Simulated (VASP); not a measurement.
# TiO2 (P4_2/mnm) in VASP: further runs

Runs on TiO2. Level: PBEsol. Tasks: single point, relaxation of cell and atoms.

All numbers are computed with VASP 6.6.1; they aren't measurements. Logs are shortened: lines on timing, memory, paths and dates and some standing lists are left out, and cuts for length are marked.

**1. The cell of the first run**

It takes space group P4_2/mnm (No. 136, tetragonal). Conventional cell: a = 4.591 Å, b = 4.591 Å, c = 2.939 Å, α = 90.00°, β = 90.00°, γ = 90.00°. Ti (site symmetry mmm) has 6 O at 1.94 to 1.98 Å within 2.6 Å. Within 2.6 Å of O (site symmetry m2m) lie 3 Ti at 1.94 to 1.98 Å and 1 O at 2.54 Å.

**2. Single point, PBEsol**

File INCAR:

```
PREC = Accurate
ENCUT = 520
EDIFF = 1E-7
ISMEAR = 0
SIGMA = 0.02
LREAL = False
LASPH = True
NELM = 60
ALGO = Normal
ISIF = 2
LWAVE = False
LCHARG = False
GGA = PS
NBANDS = 33
```

File KPOINTS:

```
regular mesh
0
Gamma
  6 6 10
```

File POSCAR:

```
TiO2
1.0
    4.5910174957      0.0000000000      0.0000000000
    0.0000000000      4.5910174957      0.0000000000
    0.0000000000      0.0000000000      2.9390929145
Ti O
2 4
Direct
    0.0000000000      0.0000000000      0.0000000000
    0.5000000000      0.5000000000      0.5000000000
    0.3044390774      0.3044390774      0.0000000000
    0.1955609226      0.8044390774      0.5000000000
    0.6955609226      0.6955609226      0.0000000000
    0.8044390774      0.1955609226      0.5000000000
```

Potentials or basis: VASP PAW PBE potentials, release 64 (Ti_sv, O).

Run with:

```sh
cat potpaw_PBE.64/Ti_sv/POTCAR potpaw_PBE.64/O/POTCAR > POTCAR
mpirun -np 1 vasp_std > vasp.out
```

OUTCAR:

```text
PREC = Accurate
   ENCUT = 520
   EDIFF = 1E-7
   ISMEAR = 0
   LREAL = False
   LASPH = True
   NELM = 60
   ISIF = 2
   GGA = PS

 ion  position               nearest neighbor table
   1  0.000  0.000  0.000-   4 1.94   6 1.94   4 1.94   6 1.94   5 1.98   3 1.98
   2  0.500  0.500  0.500-   3 1.94   5 1.94   3 1.94   5 1.94   4 1.98   6 1.98
   3  0.304  0.304  0.000-   2 1.94   2 1.94   1 1.98
   4  0.196  0.804  0.500-   1 1.94   1 1.94   2 1.98
   5  0.696  0.696  0.000-   2 1.94   2 1.94   1 1.98
   6  0.804  0.196  0.500-   1 1.94   1 1.94   2 1.98

  LATTYP: Found a simple tetragonal cell.
 ALAT       =     4.5910174957
 C/A-ratio  =     0.6401833400

  Lattice vectors:

 A1 = (   4.5910174957,   0.0000000000,   0.0000000000)
 A2 = (   0.0000000000,   4.5910174957,   0.0000000000)
 A3 = (   0.0000000000,   0.0000000000,   2.9390929145)

Analysis of symmetry for initial positions (statically):
=====================================================================
 Subroutine PRICEL returns:
 Original cell was already a primitive cell.

 Routine SETGRP: Setting up the symmetry group for a
 simple tetragonal supercell.

 Subroutine GETGRP returns: Found 16 space group operations
 (whereof  8 operations were pure point group operations)
 out of a pool of 16 trial point group operations.

The static configuration has the point symmetry D_2h.
 The point group associated with its full space group is D_4h.

Analysis of symmetry for dynamics (positions and initial velocities):
=====================================================================
 Subroutine PRICEL returns:
 Original cell was already a primitive cell.

 Routine SETGRP: Setting up the symmetry group for a
 simple tetragonal supercell.

 Subroutine GETGRP returns: Found 16 space group operations
 (whereof  8 operations were pure point group operations)
 out of a pool of 16 trial point group operations.

The dynamic configuration has the point symmetry D_2h.
 The point group associated with its full space group is D_4h.

 Subroutine INISYM returns: Found 16 space group operations
 (whereof  8 operations are pure point group operations),
 and found     1 'primitive' translations

----------------------------------------------------------------------------------------

                                     Primitive cell

  volume of cell :      61.9486

  direct lattice vectors                    reciprocal lattice vectors
     4.591017496  0.000000000  0.000000000     0.217816639  0.000000000  0.000000000
     0.000000000  4.591017496  0.000000000     0.000000000  0.217816639  0.000000000
     0.000000000  0.000000000  2.939092915     0.000000000  0.000000000  0.340241030

  length of vectors
     4.591017496  4.591017496  2.939092915     0.217816639  0.217816639  0.340241030

  position of ions in fractional coordinates (direct lattice)
     0.000000000  0.000000000  0.000000000
     0.500000000  0.500000000  0.500000000
     0.304439077  0.304439077  0.000000000
     0.195560923  0.804439077  0.500000000
     0.695560923  0.695560923  0.000000000
     0.804439077  0.195560923  0.500000000

  ion indices of the primitive-cell ions
   primitive index   ion index
                 1           1
                 2           2
                 3           3
                 4           4
                 5           5
                 6           6

----------------------------------------------------------------------------------------

 KPOINTS: regular mesh

Automatic generation of k-mesh.
 Grid dimensions read from file:
 generate k-points for:    6    6   10

 Generating k-lattice:

  Cartesian coordinates                     Fractional coordinates (reciprocal lattice)
     0.036302773  0.000000000  0.000000000     0.166666667  0.000000000  0.000000000
     0.000000000  0.036302773  0.000000000     0.000000000  0.166666667  0.000000000
     0.000000000  0.000000000  0.034024103     0.000000000  0.000000000  0.100000000

  Length of vectors
     0.036302773  0.036302773  0.034024103

  Shift w.r.t. Gamma in fractional coordinates (k-lattice)
     0.000000000  0.000000000  0.000000000

 Subroutine IBZKPT returns following result:
 ===========================================

 Found     60 irreducible k-points:

 Following reciprocal coordinates:
            Coordinates               Weight
  0.000000  0.000000  0.000000      1.000000
  0.166667  0.000000  0.000000      4.000000
  0.333333  0.000000  0.000000      4.000000
  0.500000  0.000000  0.000000      2.000000
  0.166667  0.166667  0.000000      4.000000
  0.333333  0.166667  0.000000      8.000000
[... 16 lines left out ...]
  0.333333  0.000000  0.200000      8.000000
  0.500000  0.000000  0.200000      4.000000
 [... further k-points ...]
   k-points           NKPTS =     60   k-points in BZ     NKDIM =     60   number of bands    NBANDS=     33
   number of dos      NEDOS =    301   number of ions     NIONS =      6
   total plane-waves  NPLWV =  31104
   dimension x,y,z NGX =    36 NGY =   36 NGZ =   24
   dimension x,y,z NGXF=    72 NGYF=   72 NGZF=   48
   ions per type =               2   4
   NGX,Y,Z   is equivalent  to a cutoff of  13.04, 13.04, 13.58 a.u.
   NGXF,Y,Z  is equivalent  to a cutoff of  26.07, 26.07, 27.15 a.u.
 SYSTEM =  unknown system
   PREC   = accura    normal or accurate (medium, high low for compatibility)
   ISTART =      0    job   : 0-new  1-cont  2-samecut
   ICHARG =      2    charge: 1-file 2-atom 10-const
   ISPIN  =      1    spin polarized calculation?
   LNONCOLLINEAR =      F non collinear calculations
   LSORBIT =      F    spin-orbit coupling
   LASPH  =      T    aspherical Exc in radial PAW
   ENCUT  =  520.0 eV  38.22 Ry    6.18 a.u.   8.54  8.54  5.46*2*pi/ulx,y,z
   NELM   =     60;   NELMIN=  2; NELMDL= -5     # of ELM steps
   EDIFF  = 0.1E-06   stopping-criterion for ELM
   LREAL  =      F    real-space projection
   EDIFFG = 0.1E-05   stopping-criterion for IOM
   NSW    =      0    number of steps for IOM
   IBRION =     -1    ionic relax: 0-MD 1-quasi-New 2-CG
   NFREE  =      0    steps in history (QN), initial steepest desc. (CG)
   ISIF   =      2    stress and relaxation
   ISYM   =      2    0-nonsym 1-usesym 2-fastsym
   POTIM  = 0.5000    time-step for ionic-motion
   TEBEG  =    0.0;   TEEND  =   0.0 temperature during run
   PSTRESS=    0.0 pullay stress
   NELECT =      48.0000    total number of electrons
   NUPDOWN=      -1.0000    fix difference up-down
   EMIN   =  10.00;   EMAX   =-10.00  energy-range for DOS
   EFERMI =   0.00;   METHOD = LEGACY
   ISMEAR =     0;   SIGMA  =   0.02  broadening in eV -4-tet -1-fermi 0-gaus
   EFERMI_NEDOS =   21; number of points for ismear=-14 and -15
   IALGO  =     38    algorithm
   IMIX   =      4    mixing-type and parameters
     AMIX     =   0.40;   BMIX     =  1.00
     AMIX_MAG =   1.60;   BMIX_MAG =  1.00
  volume/ion in A,a.u.               =      10.32        69.67
  Fermi-wavevector in a.u.,A,eV,Ry     =   1.503643  2.841474 30.762002  2.260943
  Thomas-Fermi vector in A             =   2.614727
   LORBIT       =      0    0 simple, 1 ext, 2 COOP (PROOUT), +10 PAW based schemes
   GGA     = PS    functional components
   LHFCALC =     F    Hartree Fock is set to
   AEXX    =    0.0000 exact exchange contribution
   IVDW    =     0    specifies the selected vdW correction
   LEPSILON=     F    determine dielectric tensor
   LRPA    =     F    only Hartree local field effects (RPA)
 non-spin polarized calculation
 Gauss-broadening in eV      SIGMA  =   0.02
  energy-cutoff  :      520.00
  volume of cell :       61.95
 maximum number of plane-waves:      1696
 NGX is ok and might be reduce to    36
   NGX = 17   NGY = 17   NGZ = 11

 number of electron      48.0000019 magnetization

 Free energy of the ion-electron system (eV)
  ---------------------------------------------------
  ext. energy  EPLUGINS =         0.00000000
  ---------------------------------------------------
  free energy    TOTEN  =       -56.09832803 eV

  energy without entropy =      -56.09832803  energy(sigma->0) =      -56.09832803

 E-fermi :   5.0052     XC(G=0): -11.7430

 val. band max:        4.8022445921   @ k =   0.0000   0.0000   0.0000
 cond. band min:       6.6433650832   @ k =   0.0000   0.0000   0.0000
 fundamental gap:      1.8411204911
 Fermi energy:         5.0052465083

 k-point     1 :       0.0000    0.0000    0.0000
  band No.  band energies     occupation
      1     -51.8205      2.00000
      2     -51.8021      2.00000
      3     -28.2513      2.00000
      4     -28.2513      2.00000
      5     -28.0767      2.00000
      6     -28.0767      2.00000
[... 25 lines left out ...]
     32      11.5269      0.00000
     33      11.5336      0.00000

 k-point     2 :       0.1667    0.0000    0.0000
  band No.  band energies     occupation
      1     -51.8192      2.00000
      2     -51.8033      2.00000
      3     -28.2419      2.00000
      4     -28.2410      2.00000
      5     -28.0882      2.00000
      6     -28.0872      2.00000
[... 25 lines left out ...]
     32      11.4308      0.00000
     33      11.4511      0.00000

 k-point     3 :       0.3333    0.0000    0.0000
  band No.  band energies     occupation
      1     -51.8159      2.00000
      2     -51.8067      2.00000
      3     -28.2169      2.00000
      4     -28.2145      2.00000
      5     -28.1170      2.00000
      6     -28.1145      2.00000
[... 25 lines left out ...]
     32      11.2387      0.00000
     33      11.2778      0.00000

 k-point     4 :       0.5000    0.0000    0.0000
  band No.  band energies     occupation
      1     -51.8113      2.00000
      2     -51.8113      2.00000
      3     -28.1944      2.00000
      4     -28.1944      2.00000
      5     -28.1382      2.00000
      6     -28.1382      2.00000
[... 25 lines left out ...]
     32      10.9824      0.00000
     33      11.1602      0.00000

 k-point     5 :       0.1667    0.1667    0.0000
  band No.  band energies     occupation
      1     -51.8182      2.00000
      2     -51.8044      2.00000
      3     -28.2547      2.00000
      4     -28.2130      2.00000
      5     -28.1178      2.00000
      6     -28.0746      2.00000
[... 604 lines left out ...]
 k-point    22 :       0.1667    0.0000    0.2000
  band No.  band energies     occupation
      1     -51.8023      2.00000
      2     -51.7894      2.00000
      3     -28.2176      2.00000
      4     -28.2001      2.00000
      5     -28.1814      2.00000
      6     -28.1784      2.00000
[... 25 lines left out ...]
     32      10.8082      0.00000
     33      11.0222      0.00000

 k-point    23 :       0.3333    0.0000    0.2000
  band No.  band energies     occupation
      1     -51.7995      2.00000
      2     -51.7921      2.00000
      3     -28.2196      2.00000
      4     -28.1983      2.00000
      5     -28.1723      2.00000
      6     -28.1574      2.00000
[... 25 lines left out ...]
     32      10.4076      0.00000
     33      11.0197      0.00000

 k-point    24 :       0.5000    0.0000    0.2000
  band No.  band energies     occupation
      1     -51.7958      2.00000
      2     -51.7958      2.00000
      3     -28.2112      2.00000
      4     -28.2112      2.00000
      5     -28.1515      2.00000
      6     -28.1515      2.00000
[... 25 lines left out ...]
     32      10.2218      0.00000
     33      11.4118      0.00000

 [... further k-points ...]

------------------------ aborting loop because EDIFF is reached ----------------------------------------

  FORCE on cell =-STRESS in cart. coord.  units (eV):
  Direction    XX          YY          ZZ          XY          YZ          ZX
  --------------------------------------------------------------------------------------
  -------------------------------------------------------------------------------------
  Total        0.2264228      0.2264228      0.3335793      0.0000000      0.0000000      0.0000000
  in kB        5.8559786      5.8559786      8.6273703      0.0000000      0.0000000      0.0000000
  external PRESSURE =       6.7797758 kB  Pullay stress =       0.0000000 kB

 VOLUME and BASIS-vectors are now :
 -----------------------------------------------------------------------------
  energy-cutoff  :      520.00
  volume of cell :       61.95
      direct lattice vectors                 reciprocal lattice vectors
     4.591017496  0.000000000  0.000000000     0.217816639  0.000000000  0.000000000
     0.000000000  4.591017496  0.000000000     0.000000000  0.217816639  0.000000000
     0.000000000  0.000000000  2.939092915     0.000000000  0.000000000  0.340241030

 POSITION                                       TOTAL-FORCE (eV/Angst)
 -----------------------------------------------------------------------------------
      0.00000      0.00000      0.00000        -0.000000      0.000000      0.000000
      2.29551      2.29551      1.46955        -0.000000      0.000000      0.000000
      1.39769      1.39769      0.00000        -0.017835     -0.017835     -0.000000
      0.89782      3.69319      1.46955         0.017835     -0.017835     -0.000000
      3.19333      3.19333      0.00000         0.017835      0.017835      0.000000
      3.69319      0.89782      1.46955        -0.017835      0.017835      0.000000
 -----------------------------------------------------------------------------------
    total drift:                                0.000000      0.000000     -0.000000

  FREE ENERGIE OF THE ION-ELECTRON SYSTEM (eV)
  ---------------------------------------------------
  free  energy   TOTEN  =       -56.0983280264 eV

  energy  without entropy=      -56.0983280264  energy(sigma->0) =      -56.09832803
```

Run time: 3.2 min. Hardware: 1 thread of Intel Xeon 8259CL, shared host; peak memory 0.24 GiB.

What came out:

```yaml
Free_energy: -56.0983 eV
Pressure: 0.7 GPa
Largest_force: 0.025 eV/Å
Band_gap_on_the_k_mesh: 1.84 eV
```

Forces in eV/Å, atoms in the order of the input:
```
Ti   0.000  0.000  0.000
Ti   0.000  0.000  0.000
O   -0.018 -0.018  0.000
O    0.018 -0.018  0.000
O    0.018  0.018  0.000
O   -0.018  0.018  0.000
```

Levels at points of the mesh, in eV from the valence-band top:
```
           k point  band 20  band 21  band 22  band 23  band 24  band 25  band 26  band 27  band 28  band 29
(0.00, 0.00, 0.00)    -1.97    -0.68    -0.46    -0.46     0.00     1.84     2.12     2.42     2.51     2.51
(0.50, 0.00, 0.00)    -3.10    -1.63    -1.63    -0.76    -0.76     2.53     2.53     3.05     3.05     3.61
(0.50, 0.50, 0.00)    -2.25    -1.29    -1.29    -1.08    -1.08     1.88     1.88     2.54     2.54     3.89
(0.00, 0.00, 0.50)    -2.81    -2.43    -2.43    -1.45    -1.45     2.99     2.99     3.24     3.24     3.70
(0.50, 0.00, 0.50)    -2.41    -2.08    -2.08    -1.06    -1.06     1.88     1.88     3.26     3.26     3.95
(0.50, 0.50, 0.50)    -2.78    -1.31    -1.31    -0.68    -0.68     2.60     2.60     3.22     3.22     3.28
```

Caveat: the PAW data sets were made with another functional, which shifts forces and pressure a little.

(Continued in part 2 of 2.)
